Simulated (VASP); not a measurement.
WS2: single point with PBEsol

Crystal: WS2.

```
W S
1.0
     3.14613    0.00000    0.00000
    -1.57307    2.72463    0.00000
     0.00000    0.00000   12.69173
W S
2 4
Cartesian
  0.0000 1.8164 3.1729
  1.5731 0.9082 9.5188
  0.0900 1.8164 7.9512
  1.6631 0.9082 1.6054
  -0.0900 1.8164 11.0864
  1.4831 0.9082 4.7405
```

This cell differs from its parent crystal: atoms displaced along a vibrational mode.

```yaml
Program: VASP 6.6.1
Task: single point
Functional: PBEsol
Potentials_or_basis: VASP PAW PBE potentials, release 64 (W_sv, S)
Cutoff: 520 eV
k_mesh: 12 × 12 × 2
Occupations: gaussian, width 0.05 eV
Spin: no spin polarisation
Dipole_correction: no
Further_INCAR_settings: ALGO = Normal; EDIFF = 1e-06; NBANDS = 35
```

| Quantity | Value |
| --- | --- |
| Pressure | 0.7 GPa |
| Largest force | 0.938 eV/Å |
| Band gap on the k mesh | 1.09 eV (least direct gap 1.85 eV) |

Forces on the atoms (eV/Å):
```
W    0.000  0.136  0.000
W    0.000 -0.136  0.000
S   -0.927  0.069 -0.127
S   -0.927 -0.069 -0.127
S    0.927  0.069  0.127
S    0.927 -0.069  0.127
```

Stress tensor (GPa, compression positive):
```
0.44 0.00 8.35
0.00 0.41 0.00
8.35 0.00 1.16
```

Levels at points of the mesh, in eV from the valence-band top:
| k point | band 23 | band 24 | band 25 | band 26 | band 27 | band 28 | band 29 | band 30 |
| --- | --- | --- | --- | --- | --- | --- | --- | --- |
| (0.00, 0.00, 0.00) | -2.10 | -1.63 | -1.10 | 0.00 | 2.28 | 2.29 | 2.30 | 2.32 |
| (0.50, 0.00, 0.00) | -1.79 | -1.65 | -1.52 | -1.44 | 2.44 | 2.47 | 2.71 | 3.00 |
| (0.00, 0.50, 0.00) | -1.78 | -1.64 | -1.56 | -1.45 | 2.44 | 2.46 | 2.70 | 2.98 |
| (0.00, 0.00, 0.50) | -2.11 | -2.11 | -0.32 | -0.32 | 2.29 | 2.29 | 2.31 | 2.31 |
| (0.50, 0.00, 0.50) | -1.72 | -1.71 | -1.48 | -1.47 | 2.45 | 2.46 | 2.85 | 2.90 |
| (0.00, 0.50, 0.50) | -1.71 | -1.71 | -1.49 | -1.49 | 2.45 | 2.45 | 2.86 | 2.86 |

It took 4.3 min on 1 thread of Intel Xeon 8481C, on a shared host, peak memory 0.4 GiB.

Caveat: the cell differs from its parent crystal (atoms displaced along a vibrational mode); the PAW data sets were made with another functional, which shifts forces and pressure a little; spin-orbit coupling is left out, which moves the levels of the heavy elements; this functional lacks dispersion, which binds layers or chains, so the pressure and a relaxed spacing across them are unreliable. A k mesh can miss the band edges.
